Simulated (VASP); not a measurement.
# Ti (P6_3/mmc) in VASP: further runs

Ti is run at these levels: RPBE; tasks: single point.

All numbers are computed with VASP 6.6.1; they aren't measurements. Logs are shortened: lines on timing, memory, paths and dates and some standing lists are left out, and cuts for length are marked.

### 1 The cell of the first run

The structure is hexagonal, space group P6_3/mmc (No. 194). Conventional cell: a = 2.886 Å, b = 2.886 Å, c = 4.567 Å, α = 90.00°, β = 90.00°, γ = 120.00°. Within 3.7 Å of Ti (site symmetry -6m2) lie 12 Ti at 2.83 to 2.89 Å.

### 2 Single point, RPBE, collinear spin (16.47 Å³/atom)

File INCAR:

```
  PREC = Accurate
  ENCUT = 520
  EDIFF = 1E-6
  ISMEAR = -1
  SIGMA = 0.05
  LREAL = F
  LASPH = T
  NELM = 150
  ALGO = Normal
  ISIF = 2
  LWAVE = F
  LCHARG = F
  ISPIN = 2
  MAGMOM = 1 1
  LORBIT = 11
  LMAXMIX = 4
  GGA = RP
  NBANDS = 23
```

File KPOINTS:

```
regular mesh
0
Gamma
  20 20 11
```

File POSCAR:

```
Ti
1.0
    2.8861641537      0.0000000000      0.0000000000
   -1.4430820769      2.4994914766      0.0000000000
    0.0000000000      0.0000000000      4.5665492865
Ti
2
Direct
    0.3333333333      0.6666666667      0.2500000000
    0.6666666667      0.3333333333      0.7500000000
```

Potentials or basis: VASP PAW PBE potentials, release 64 (Ti_sv).

Launch:

```sh
$ cat potpaw_PBE.64/Ti_sv/POTCAR > POTCAR
$ mpirun -np 1 vasp_std > vasp.out
```

OUTCAR:

```text
PREC = Accurate
   ENCUT = 520
   EDIFF = 1E-6
   ISMEAR = -1
   LREAL = F
   LASPH = T
   NELM = 150
   ISIF = 2
   ISPIN = 2
   LORBIT = 11
   GGA = RP

 ion  position               nearest neighbor table
   1  0.333  0.667  0.250-   2 2.83   2 2.83   2 2.83   2 2.83   2 2.83   2 2.83
   2  0.667  0.333  0.750-   1 2.83   1 2.83   1 2.83   1 2.83   1 2.83   1 2.83

  LATTYP: Found a hexagonal cell.
 ALAT       =     2.8861641537
 C/A-ratio  =     1.5822209144

  Lattice vectors:

 A1 = (   2.8861641537,   0.0000000000,   0.0000000000)
 A2 = (  -1.4430820769,   2.4994914766,   0.0000000000)
 A3 = (   0.0000000000,   0.0000000000,   4.5665492865)

Analysis of symmetry for initial positions (statically):
=====================================================================
 Subroutine PRICEL returns:
 Original cell was already a primitive cell.

 Routine SETGRP: Setting up the symmetry group for a
 hexagonal supercell.

 Subroutine GETGRP returns: Found 24 space group operations
 (whereof 12 operations were pure point group operations)
 out of a pool of 24 trial point group operations.

The static configuration has the point symmetry D_3d.
 The point group associated with its full space group is D_6h.

Analysis of symmetry for dynamics (positions and initial velocities):
=====================================================================
 Subroutine PRICEL returns:
 Original cell was already a primitive cell.

 Routine SETGRP: Setting up the symmetry group for a
 hexagonal supercell.

 Subroutine GETGRP returns: Found 24 space group operations
 (whereof 12 operations were pure point group operations)
 out of a pool of 24 trial point group operations.

The dynamic configuration has the point symmetry D_3d.
 The point group associated with its full space group is D_6h.

Analysis of structural, dynamic, and magnetic symmetry:
=====================================================================
 Subroutine PRICEL returns:
 Original cell was already a primitive cell.

 Routine SETGRP: Setting up the symmetry group for a
 hexagonal supercell.

 Subroutine GETGRP returns: Found 24 space group operations
 (whereof 12 operations were pure point group operations)
 out of a pool of 24 trial point group operations.

The overall configuration has the point symmetry D_3d.
 The point group associated with its full space group is D_6h.

 Subroutine INISYM returns: Found 24 space group operations
 (whereof 12 operations are pure point group operations),
 and found     1 'primitive' translations

----------------------------------------------------------------------------------------

                                     Primitive cell

  volume of cell :      32.9428

  direct lattice vectors                    reciprocal lattice vectors
     2.886164154  0.000000000  0.000000000     0.346480639  0.200040690  0.000000000
    -1.443082077  2.499491477  0.000000000     0.000000000  0.400081380  0.000000000
     0.000000000  0.000000000  4.566549286     0.000000000  0.000000000  0.218983731

  length of vectors
     2.886164154  2.886164154  4.566549286     0.400081380  0.400081380  0.218983731

  position of ions in fractional coordinates (direct lattice)
     0.333333333  0.666666667  0.250000000
     0.666666667  0.333333333  0.750000000

  ion indices of the primitive-cell ions
   primitive index   ion index
                 1           1
                 2           2

----------------------------------------------------------------------------------------

 KPOINTS: regular mesh

Automatic generation of k-mesh.
 Grid dimensions read from file:
 generate k-points for:   20   20   11

 Generating k-lattice:

  Cartesian coordinates                     Fractional coordinates (reciprocal lattice)
     0.017324032  0.010002035  0.000000000     0.050000000  0.000000000  0.000000000
     0.000000000  0.020004069  0.000000000     0.000000000  0.050000000  0.000000000
     0.000000000  0.000000000  0.019907612     0.000000000  0.000000000  0.090909091

  Length of vectors
     0.020004069  0.020004069  0.019907612

  Shift w.r.t. Gamma in fractional coordinates (k-lattice)
     0.000000000  0.000000000  0.000000000

 Subroutine IBZKPT returns following result:
 ===========================================

 Found    264 irreducible k-points:

 Following reciprocal coordinates:
            Coordinates               Weight
  0.000000  0.000000  0.000000      1.000000
  0.050000  0.000000  0.000000      6.000000
  0.100000  0.000000  0.000000      6.000000
  0.150000  0.000000  0.000000      6.000000
  0.200000  0.000000  0.000000      6.000000
  0.250000  0.000000  0.000000      6.000000
[... 16 lines left out ...]
  0.200000  0.100000  0.000000     12.000000
  0.250000  0.100000  0.000000     12.000000
 [... further k-points ...]
   k-points           NKPTS =    264   k-points in BZ     NKDIM =    264   number of bands    NBANDS=     23
   number of dos      NEDOS =    301   number of ions     NIONS =      2
   total plane-waves  NPLWV =  20736
   dimension x,y,z NGX =    24 NGY =   24 NGZ =   36
   dimension x,y,z NGXF=    48 NGYF=   48 NGZF=   72
   ions per type =               2
   NGX,Y,Z   is equivalent  to a cutoff of  13.82, 13.82, 13.11 a.u.
   NGXF,Y,Z  is equivalent  to a cutoff of  27.65, 27.65, 26.21 a.u.
 SYSTEM =  unknown system
   PREC   = accura    normal or accurate (medium, high low for compatibility)
   ISTART =      0    job   : 0-new  1-cont  2-samecut
   ICHARG =      2    charge: 1-file 2-atom 10-const
   ISPIN  =      2    spin polarized calculation?
   LNONCOLLINEAR =      F non collinear calculations
   LSORBIT =      F    spin-orbit coupling
   LASPH  =      T    aspherical Exc in radial PAW
   ENCUT  =  520.0 eV  38.22 Ry    6.18 a.u.   5.37  5.37  8.49*2*pi/ulx,y,z
   NELM   =    150;   NELMIN=  2; NELMDL= -5     # of ELM steps
   EDIFF  = 0.1E-05   stopping-criterion for ELM
   LREAL  =      F    real-space projection
   EDIFFG = 0.1E-04   stopping-criterion for IOM
   NSW    =      0    number of steps for IOM
   IBRION =     -1    ionic relax: 0-MD 1-quasi-New 2-CG
   NFREE  =      0    steps in history (QN), initial steepest desc. (CG)
   ISIF   =      2    stress and relaxation
   ISYM   =      2    0-nonsym 1-usesym 2-fastsym
   POTIM  = 0.5000    time-step for ionic-motion
   TEBEG  =    0.0;   TEEND  =   0.0 temperature during run
   PSTRESS=    0.0 pullay stress
   NELECT =      24.0000    total number of electrons
   NUPDOWN=      -1.0000    fix difference up-down
   EMIN   =  10.00;   EMAX   =-10.00  energy-range for DOS
   EFERMI =   0.00;   METHOD = LEGACY
   ISMEAR =    -1;   SIGMA  =   0.05  broadening in eV -4-tet -1-fermi 0-gaus
   EFERMI_NEDOS =   21; number of points for ismear=-14 and -15
   IALGO  =     38    algorithm
   IMIX   =      4    mixing-type and parameters
     AMIX     =   0.40;   BMIX     =  1.00
     AMIX_MAG =   1.60;   BMIX_MAG =  1.00
  volume/ion in A,a.u.               =      16.47       111.15
  Fermi-wavevector in a.u.,A,eV,Ry     =   1.473075  2.783709 29.523976  2.169951
  Thomas-Fermi vector in A             =   2.588013
   LORBIT       =     11    0 simple, 1 ext, 2 COOP (PROOUT), +10 PAW based schemes
   GGA     = RP    functional components
   LHFCALC =     F    Hartree Fock is set to
   AEXX    =    0.0000 exact exchange contribution
   IVDW    =     0    specifies the selected vdW correction
   LEPSILON=     F    determine dielectric tensor
   LRPA    =     F    only Hartree local field effects (RPA)
 spin polarized calculation
  energy-cutoff  :      520.00
  volume of cell :       32.94
 maximum number of plane-waves:       911
 NGX is ok and might be reduce to    24

 number of electron      24.0000001 magnetization       0.0001582

 number of electron      24.0000001 magnetization      -0.0001828

 Free energy of the ion-electron system (eV)
  ---------------------------------------------------
  ext. energy  EPLUGINS =         0.00000000
  ---------------------------------------------------
  free energy    TOTEN  =       -14.80645944 eV

  energy without entropy =      -14.79041595  energy(sigma->0) =      -14.79843770

 E-fermi :   9.0343     XC(G=0): -11.6423

 val. band max:        9.0343206833   @ k =   0.1000   0.0000   0.4545
 cond. band min:       9.0369564662   @ k =   0.3500   0.3000   0.2727
 fundamental gap:      0.0026357828
 Fermi energy:         9.0343293943

 spin component 1

 k-point     1 :       0.0000    0.0000    0.0000
  band No.  band energies     occupation
      1     -47.8891      1.00000
      2     -47.7214      1.00000
      3     -24.4687      1.00000
      4     -23.7184      1.00000
      5     -23.7184      1.00000
      6     -23.6343      1.00000
[... 15 lines left out ...]
     22      23.8464      0.00000
     23      26.6649      0.00000
[... 575 lines left out ...]
      1     -47.7968      1.00000
      2     -47.6932      1.00000
      3     -24.2537      1.00000
      4     -24.0765      1.00000
      5     -23.9852      1.00000
      6     -23.8324      1.00000
[... 15 lines left out ...]
     22      19.6607      0.00000
     23      21.6526      0.00000

 [... further k-points ...]

 spin component 2

 k-point     1 :       0.0000    0.0000    0.0000
  band No.  band energies     occupation
      1     -47.8892      1.00000
      2     -47.7214      1.00000
      3     -24.4687      1.00000
      4     -23.7184      1.00000
      5     -23.7184      1.00000
      6     -23.6343      1.00000
[... 15 lines left out ...]
     22      23.8464      0.00000
     23      26.6694      0.00000
[... 575 lines left out ...]
      1     -47.7968      1.00000
      2     -47.6932      1.00000
      3     -24.2537      1.00000
      4     -24.0766      1.00000
      5     -23.9853      1.00000
      6     -23.8325      1.00000
[... 15 lines left out ...]
     22      19.6606      0.00000
     23      21.6525      0.00000

 [... further k-points ...]
[... 5 lines left out ...]
  --------------------------------------------------------------------------------------
  -------------------------------------------------------------------------------------
  Total        1.9915164      1.9915164      2.0418826     -0.0000000     -0.0000000      0.0000000
  in kB       96.8575844     96.8575844     99.3071502     -0.0000000     -0.0000000      0.0000000
  external PRESSURE =      97.6741063 kB  Pullay stress =       0.0000000 kB

 VOLUME and BASIS-vectors are now :
 -----------------------------------------------------------------------------
  energy-cutoff  :      520.00
  volume of cell :       32.94
      direct lattice vectors                 reciprocal lattice vectors
     2.886164154  0.000000000  0.000000000     0.346480639  0.200040690  0.000000000
    -1.443082077  2.499491477  0.000000000     0.000000000  0.400081380  0.000000000
     0.000000000  0.000000000  4.566549286     0.000000000  0.000000000  0.218983731

 POSITION                                       TOTAL-FORCE (eV/Angst)
 -----------------------------------------------------------------------------------
     -0.00000      1.66633      1.14164         0.000000     -0.000000      0.000000
      1.44308      0.83316      3.42491        -0.000000      0.000000      0.000000
 -----------------------------------------------------------------------------------
    total drift:                               -0.000000      0.000000     -0.000000

  FREE ENERGIE OF THE ION-ELECTRON SYSTEM (eV)
  ---------------------------------------------------
  free  energy   TOTEN  =       -14.8064594405 eV

  energy  without entropy=      -14.7904159512  energy(sigma->0) =      -14.79843770

 total charge

# of ion       s       p       d       tot
------------------------------------------
    1        2.259   6.133   1.912  10.303
    2        2.259   6.133   1.912  10.303
--------------------------------------------------
tot          4.517  12.265   3.824  20.606

 magnetization (x)

# of ion       s       p       d       tot
------------------------------------------
    1       -0.000  -0.000  -0.000  -0.000
    2       -0.000  -0.000  -0.000  -0.000
--------------------------------------------------
tot         -0.000  -0.000  -0.000  -0.000
```

Run time: 3 min. Hardware: 1 thread of Intel Xeon Platinum 8488C (Sapphire Rapids), shared host; peak memory 0.37 GiB.

Results:

| Quantity | Value |
| --- | --- |
| Free energy | -14.8065 eV |
| Pressure | 9.8 GPa |
| Band gap on the k mesh | zero (filled and empty bands overlap) |
| Net moment | 0.00 μB per cell |
| Valence electrons inside the program's atomic spheres | Ti 10.30 |

Stress tensor (GPa, compression positive):
```
9.69 0.00 0.00
0.00 9.69 0.00
0.00 0.00 9.93
```

Levels at points of the mesh, in eV from the Fermi level:
Spin up:
```
           k point  band 8  band 9  band 10  band 11  band 12  band 13  band 14  band 15  band 16  band 17
(0.00, 0.00, 0.00)  -32.64   -6.37    -2.83     0.80     0.80     0.89     0.93     1.34     1.34     1.72
(0.50, 0.00, 0.00)  -32.72   -2.43    -2.33    -1.99    -0.61     0.49     0.68     1.26     3.56     3.81
```
Spin down:
```csv
k point,band 8,band 9,band 10,band 11,band 12,band 13,band 14,band 15,band 16,band 17
"(0.00, 0.00, 0.00)",-32.64,-6.37,-2.83,0.80,0.80,0.89,0.93,1.34,1.34,1.72
"(0.50, 0.00, 0.00)",-32.72,-2.43,-2.33,-1.99,-0.61,0.49,0.68,1.26,3.56,3.81
```

Caveat: the cell stands under pressure; the PAW data sets were made with another functional, which shifts forces and pressure a little.

### 3 Single point, RPBE, collinear spin (17.19 Å³/atom)

This run uses another cell than the first one, of 17.19 Å³/atom.

File INCAR:

```
PREC = Accurate
ENCUT = 520
EDIFF = 1E-6
ISMEAR = -1
SIGMA = 0.05
LREAL = F
LASPH = T
NELM = 150
ALGO = Normal
ISIF = 2
LWAVE = F
LCHARG = F
ISPIN = 2
MAGMOM = 1 1
LORBIT = 11
LMAXMIX = 4
GGA = RP
NBANDS = 23
```

KPOINTS is that of step 2.

File POSCAR:

```
Ti
1.0
    2.9274006415      0.0000000000      0.0000000000
   -1.4637003207      2.5352033226      0.0000000000
    0.0000000000      0.0000000000      4.6317945199
Ti
2
Direct
    0.3333333333      0.6666666667      0.2500000000
    0.6666666667      0.3333333333      0.7500000000
```

Potentials or basis: VASP PAW PBE potentials, release 64 (Ti_sv).

Launch:

```sh
$ cat potpaw_PBE.64/Ti_sv/POTCAR > POTCAR
$ mpirun -np 1 vasp_std > vasp.out
```

Run time: 2.9 min. Hardware: 1 thread of Intel Xeon Platinum 8488C (Sapphire Rapids), shared host; peak memory 0.38 GiB.

It converged, with:

```
Free energy                                           : -14.8690 eV
Pressure                                              : 4.3 GPa
Band gap on the k mesh                                : zero (filled and empty bands overlap)
Net moment                                            : 0.00 μB per cell
Valence electrons inside the program's atomic spheres : Ti 10.25
```

Stress tensor (GPa, compression positive):
```
4.25 0.00 0.00
0.00 4.25 0.00
0.00 0.00 4.42
```

Levels at points of the mesh, in eV from the Fermi level:
Spin up:
```csv
k point,band 8,band 9,band 10,band 11,band 12,band 13,band 14,band 15,band 16,band 17
"(0.00, 0.00, 0.00)",-32.76,-6.27,-2.72,0.77,0.78,0.78,0.90,1.29,1.29,1.64
"(0.50, 0.00, 0.00)",-32.83,-2.38,-2.19,-1.88,-0.65,0.49,0.64,1.19,3.38,3.61
```
Spin down:
```tsv
k point	band 8	band 9	band 10	band 11	band 12	band 13	band 14	band 15	band 16	band 17
(0.00, 0.00, 0.00)	-32.76	-6.27	-2.72	0.77	0.78	0.78	0.90	1.29	1.29	1.64
(0.50, 0.00, 0.00)	-32.83	-2.38	-2.19	-1.88	-0.65	0.49	0.64	1.19	3.38	3.61
```

Caveat: the cell stands under pressure; the PAW data sets were made with another functional, which shifts forces and pressure a little.

### 4 Single point, RPBE, collinear spin

This run uses another cell than the first one, of 17.90 Å³/atom.

File INCAR:

```
SYSTEM = Ti
  ALGO = Normal
  EDIFF = 1E-6
  ENCUT = 520
  GGA = RP
  ISIF = 2
  ISMEAR = -1
  ISPIN = 2
  LASPH = .True.
  LCHARG = .False.
  LMAXMIX = 4
  LORBIT = 11
  LREAL = .False.
  LWAVE = .False.
  MAGMOM = 1 1
  NBANDS = 23
  NELM = 150
  PREC = Accurate
  SIGMA = 0.05
```

File KPOINTS:

```
k-points
0
Gamma
  20 20 11
  0 0 0
```

File POSCAR:

```
Ti
1.0
    2.9675070039      0.0000000000      0.0000000000
   -1.4837535020      2.5699364513      0.0000000000
    0.0000000000      0.0000000000      4.6952516453
Ti
2
Direct
    0.3333333333      0.6666666667      0.2500000000
    0.6666666667      0.3333333333      0.7500000000
```

Launch:

```sh
$ cat potpaw_PBE.64/Ti_sv/POTCAR > POTCAR
$ mpirun -np 1 vasp_std > vasp.out
```

Wall time 3 min (1 thread of Intel Xeon Platinum 8488C (Sapphire Rapids), shared host); peak memory 0.39 GiB.

The run converged. Its results:

* Free energy: -14.8867 eV
* Pressure: -0.3 GPa
* Band gap on the k mesh: zero (filled and empty bands overlap)
* Net moment: 0.00 μB per cell
* Valence electrons inside the program's atomic spheres: Ti 10.20

Stress tensor (GPa, compression positive):
```
-0.28  0.00  0.00
 0.00 -0.28  0.00
 0.00  0.00 -0.19
```

Levels at points of the mesh, in eV from the Fermi level:
Spin up:
| k point | band 10 | band 11 | band 12 | band 13 | band 14 | band 15 |
| --- | --- | --- | --- | --- | --- | --- |
| (0.00, 0.00, 0.00) | -2.62 | 0.66 | 0.76 | 0.76 | 0.87 | 1.24 |
| (0.50, 0.00, 0.00) | -2.08 | -1.77 | -0.69 | 0.48 | 0.61 | 1.14 |
Spin down:
```csv
k point,band 10,band 11,band 12,band 13,band 14,band 15
"(0.00, 0.00, 0.00)",-2.62,0.66,0.76,0.76,0.87,1.24
"(0.50, 0.00, 0.00)",-2.08,-1.77,-0.69,0.48,0.61,1.14
```

Caveat: the PAW data sets were made with another functional, which shifts forces and pressure a little.

### 5 Single point, RPBE, collinear spin (17.90 Å³/atom)

This run uses another cell than the first one, of 17.90 Å³/atom.

File INCAR:

```
ALGO = Normal
EDIFF = 1E-6
ENCUT = 520
GGA = RP
ISIF = 2
ISMEAR = -1
ISPIN = 2
LASPH = True
LCHARG = True
LELF = True
LMAXMIX = 4
LORBIT = 11
LREAL = False
LVHAR = True
LWAVE = False
MAGMOM = 1 1
NBANDS = 23
NELM = 150
PREC = Accurate
SIGMA = 0.05
```

File KPOINTS:

```
k-points
0
Gamma
  20 20 11
```

POSCAR is that of step 4.

Launch:

```sh
$ cat potpaw_PBE.64/Ti_sv/POTCAR > POTCAR
$ mpirun -np 1 vasp_std > vasp.out
```

Wall time 2.9 min (1 thread of Intel Xeon Platinum 8488C (Sapphire Rapids), shared host); peak memory 0.39 GiB.

It converged, with:

```
Free energy                                           : -14.8867 eV
Pressure                                              : -0.3 GPa
Band gap on the k mesh                                : zero (filled and empty bands overlap)
Net moment                                            : 0.00 μB per cell
Valence electrons inside the program's atomic spheres : Ti 10.20
```

Stress tensor (GPa, compression positive):
```
-0.28  0.00  0.00
 0.00 -0.28  0.00
 0.00  0.00 -0.19
```

Levels at points of the mesh, in eV from the Fermi level:
Spin up:
```tsv
k point	band 9	band 10	band 11	band 12	band 13	band 14	band 15	band 16
(0.00, 0.00, 0.00)	-6.16	-2.62	0.66	0.76	0.76	0.87	1.24	1.24
(0.50, 0.00, 0.00)	-2.32	-2.08	-1.77	-0.69	0.48	0.61	1.14	3.21
```
Spin down:
```tsv
k point	band 9	band 10	band 11	band 12	band 13	band 14	band 15	band 16
(0.00, 0.00, 0.00)	-6.16	-2.62	0.66	0.76	0.76	0.87	1.24	1.24
(0.50, 0.00, 0.00)	-2.32	-2.08	-1.77	-0.69	0.48	0.61	1.14	3.21
```

Caveat: the PAW data sets were made with another functional, which shifts forces and pressure a little.

### 6 The runs side by side

| cell | gap on the mesh (eV) | pressure (GPa) | moment (μB) |
| --- | --- | --- | --- |
| a = 2.886, b = 2.886, c = 4.567 Å, angles 90.0, 90.0, 120.0°, 2 atoms | none | 9.8 | 0.00 |
| a = 2.927, b = 2.927, c = 4.632 Å, angles 90.0, 90.0, 120.0°, 2 atoms | none | 4.3 | 0.00 |
| a = 2.968, b = 2.968, c = 4.695 Å, angles 90.0, 90.0, 120.0°, 2 atoms | none | -0.3 | 0.00 |

Alike in all rows: task single point; level RPBE; potentials or basis VASP PAW PBE potentials, release 64 (Ti_sv); spin collinear; k mesh 20 × 20 × 11; cutoff (eV) 520; smearing fermi-dirac 0.05 eV.

Caveats: the PAW data sets were made with another functional, which shifts forces and pressure a little; the cell stands under pressure (at least some runs).

Total energies depend on the potentials used, so only differences within one code and one set of settings carry meaning.
